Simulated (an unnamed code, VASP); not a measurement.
## One calculation of Sb, two programs

Contents of INCAR:

```
PREC = Accurate
ENCUT = 520
EDIFF = 1E-8
ISMEAR = -1
SIGMA = 0.03
LREAL = F
LASPH = T
NELM = 100
ALGO = Normal
ISIF = 2
LWAVE = F
LCHARG = F
GGA = CA
LEFG = T
NBANDS = 12
```

KPOINTS

```
Automatic mesh
0
Gamma
  12 12 12
```

POSCAR

```
Sb
1.0
    2.1648431334      1.2498727658      3.7687954246
   -2.1648431334      1.2498727658      3.7687954246
    0.0000000000     -2.4997455315      3.7687954246
Sb
2
Direct
    0.2336400000      0.2336400000      0.2336400000
    0.7663600000      0.7663600000      0.7663600000
```

Input for the unnamed code:

```yaml
crystal:
  lattice:
    - [2.1648431334, 1.2498727658, 3.7687954246]
    - [-2.1648431334, 1.2498727658, 3.7687954246]
    - [0.0, -2.4997455315, 3.7687954246]
  atoms:
    - { symbol: Sb, position: [0.23364, 0.23364, 0.23364] }
    - { symbol: Sb, position: [0.76636, 0.76636, 0.76636] }
kpoints:
  mp_grid: { grid: [12, 12, 12] }
scf:
  occupations: { method: fermi_dirac, width: 0.03 }
hamiltonian:
  xc: lda
  pseudopotentials: { kind: paw }
output:
  forces: true
  stress: true
  eigenvalues: true
  efg: { contact_densities: true }
```

Change from the starting cell: volume scaled by 1.02, PAW files.

Alike in both runs: task electric field gradients; functional LDA; k mesh 12 × 12 × 12; occupations fermi-dirac, width 0.03 eV; no spin polarisation.

|  | VASP | unnamed code |
| --- | --- | --- |
| version | VASP 6.6.1 | unnamed code |
| potentials or method | VASP PAW LDA potentials, release 64 (Sb) | PAW with the unnamed code's default frozen-core files, scalar-relativistic |
| plane-wave cutoff (eV) | 520 | 420 |
| valence electrons in the cell | 10 | 30 |

```csv
,VASP,unnamed code,unnamed code less VASP
pressure (GPa),-1.7,-1.9,-0.25
"traceless stress, the component that is largest in VASP (GPa)",-0.17,-0.11,+0.067
rms of the force components (eV/Å),0.022,0.015,-0.0067
size of Vzz on the site where it differs most (V/Å²),43.1,46.5,+3.36
```

LDA's correlation is that of Perdew and Zunger in VASP and of Perdew and Wang (1992) in the unnamed code. Atom by atom the forces differ by 0.037 eV/Å (rms over components). VASP's potentials hold 10 valence electrons a cell and the unnamed code's 30, so a difference there can come from the potentials and not from the codes.

Spin-orbit coupling is off throughout.

Time and hardware:

|  | unnamed code | VASP |
| --- | --- | --- |
| wall time | 11 s | not given |
| run on | 1 thread | 1 core |
| processor | Arm Neoverse V2 | Intel Xeon Platinum 8488C (Sapphire Rapids) |
| launch command | `dft run input.yaml --threads 1 --pin off --max-ram 3072MiB --backend cpu --events-out ev --progress --plain --runs-dir out` | `mpirun -np 1 vasp_std > vasp.out` |

Each run was timed once on a shared host, so it is rough. A time includes anything else that the run computed. The unnamed code was a development build.
